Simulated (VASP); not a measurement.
Set up this calculation in VASP 6.6.1, as the native input.

```
Task                   : single point
Functional             : r2SCAN
Potentials or basis    : VASP PAW PBE potentials, release 64 (I, Ag)
Cutoff                 : 550 eV
k mesh                 : 7 × 7 × 4
Occupations            : fermi-dirac, width 0.05 eV
Spin                   : no spin polarisation
Dipole correction      : no
Further INCAR settings : ALGO = Normal; EDIFF = 1e-06; NBANDS = 26
```

The system is AgI.

```
I Ag
1.0
     4.62040    0.00000    0.00000
    -2.31020    4.00138    0.00000
     0.00000    0.00000    7.56980
I Ag
2 2
Cartesian
  0.0000 2.6676 3.7849
  2.3102 1.3338 0.0000
  0.0000 2.6676 0.9841
  2.3102 1.3338 4.7690
```

The input as run:

POSCAR

```
AgI
1.0
    4.6203982369      0.0000000000      0.0000000000
   -2.3101991184      4.0013822488      0.0000000000
    0.0000000000      0.0000000000      7.5698027759
I Ag
2 2
Direct
    0.3333333333      0.6666666667      0.5000000000
    0.6666666667      0.3333333333      0.0000000000
    0.3333333333      0.6666666667      0.1300000000
    0.6666666667      0.3333333333      0.6300000000
```

INCAR.step1

```
PREC     = Accurate       # precision mode
ENCUT    = 550            # plane-wave cutoff, eV
ISMEAR   = -1             # smearing method
SIGMA    = 0.05           # smearing width, eV
LREAL    = F              # projectors in reciprocal space
LASPH    = T              # aspherical terms in the spheres
NELM     = 120            # most SCF steps
NBANDS   = 26             # bands
GGA      = PE             # functional
ALGO     = Normal         # electronic algorithm
EDIFF    = 1E-5           # SCF threshold, eV
LWAVE    = T              # write WAVECAR
LCHARG   = F              # write CHGCAR
GGA_COMPAT= F
```

INCAR.step2

```
PREC     = Accurate       # precision mode
ENCUT    = 550            # plane-wave cutoff, eV
EDIFF    = 1E-6           # SCF threshold, eV
ISMEAR   = -1             # smearing method
SIGMA    = 0.05           # smearing width, eV
LREAL    = F              # projectors in reciprocal space
LASPH    = T              # aspherical terms in the spheres
NELM     = 120            # most SCF steps
ALGO     = Normal         # electronic algorithm
ISIF     = 2              # what is computed and relaxed
LWAVE    = F              # write WAVECAR
LCHARG   = T              # write CHGCAR
METAGGA  = R2SCAN         # meta-GGA
LMIXTAU  = T            
LELF     = T              # ELF
LVHAR    = T            
NBANDS   = 26             # bands
ISTART   = 1            
GGA_COMPAT= F
```

KPOINTS

```
Automatic mesh
0
Gamma
  7 7 4
```

Potentials or basis: VASP PAW PBE potentials, release 64 (I, Ag).

Launch:

```sh
$ cat potpaw_PBE.64/I/POTCAR potpaw_PBE.64/Ag/POTCAR > POTCAR
$ cp INCAR.step1 INCAR
$ mpirun -np 1 vasp_std > vasp.out
$ cp INCAR.step2 INCAR
$ mpirun -np 1 vasp_std > vasp.out
```

It gave:

The pressure is 0.4 GPa and the largest force is 0.074 eV/Å. The band gap on the k mesh is 1.84 eV.

Caveat: the PAW data sets were made with another functional, which shifts forces and pressure a little; spin-orbit coupling is left out, which moves the levels of the heavy elements.

It took 7.8 min on 1 thread of Oxide Virtual Turin-like Processor (shared host), peak memory 0.31 GiB.
